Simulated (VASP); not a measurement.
Write the native input for VASP 6.6.1 that does the following.

| Property | Result |
| --- | --- |
| Task | single point |
| Functional | PBEsol |
| Potentials or basis | VASP PAW PBE potentials, release 64 (Co, Si) |
| Cutoff | 520 eV |
| k mesh | 14 × 14 × 14 |
| Occupations | gaussian, width 0.15 eV |
| Spin | no spin polarisation |
| Dipole correction | no |
| Further INCAR settings | ALGO = Normal; EDIFF = 1e-06; NBANDS = 16 |

The structure of CoSi2 lies in POSCAR:

```
CoSi2
1.0
    0.0000000000      2.5899443453      2.5899443453
    2.5899443453      0.0000000000      2.5899443453
    2.5899443453      2.5899443453      0.0000000000
Co Si
1 2
Direct
    0.0040186173     -0.0040186173     -0.0040186173
    0.2457836932      0.2542163068      0.2542163068
    0.7457836932      0.7542163068      0.7542163068
```

This cell differs from its parent crystal: atoms displaced along a vibrational mode, the cell strained.

The input as run:

INCAR

```
SYSTEM = CoSi2
  PREC = Accurate
  ENCUT = 520
  EDIFF = 1E-6
  ISMEAR = 0
  SIGMA = 0.15
  LREAL = .False.
  LASPH = .True.
  NELM = 80
  ALGO = Normal
  ISIF = 2
  LWAVE = .False.
  LCHARG = .False.
  GGA = PS
  NBANDS = 16
```

KPOINTS

```
Automatic mesh
0
Gamma
  14 14 14
  0 0 0
```

Potentials or basis: VASP PAW PBE potentials, release 64 (Co, Si).

Command:

```bash
$ cat potpaw_PBE.64/Co/POTCAR potpaw_PBE.64/Si/POTCAR > POTCAR
$ mpirun -np 1 vasp_std > vasp.out
```

Results of the run:

```
Pressure               : 17.8 GPa
Largest force          : 0.716 eV/Å
Band gap on the k mesh : zero (an odd number of electrons rules out a gap without spin polarisation)
```

Caveat: the cell differs from its parent crystal (atoms displaced along a vibrational mode, the cell strained); the cell stands under pressure; the PAW data sets were made with another functional, which shifts forces and pressure a little; the run has no spin polarisation.

Run time: 2.7 min on 1 thread of Intel Xeon 8259CL, with other jobs on the host, peak memory 0.26 GiB.
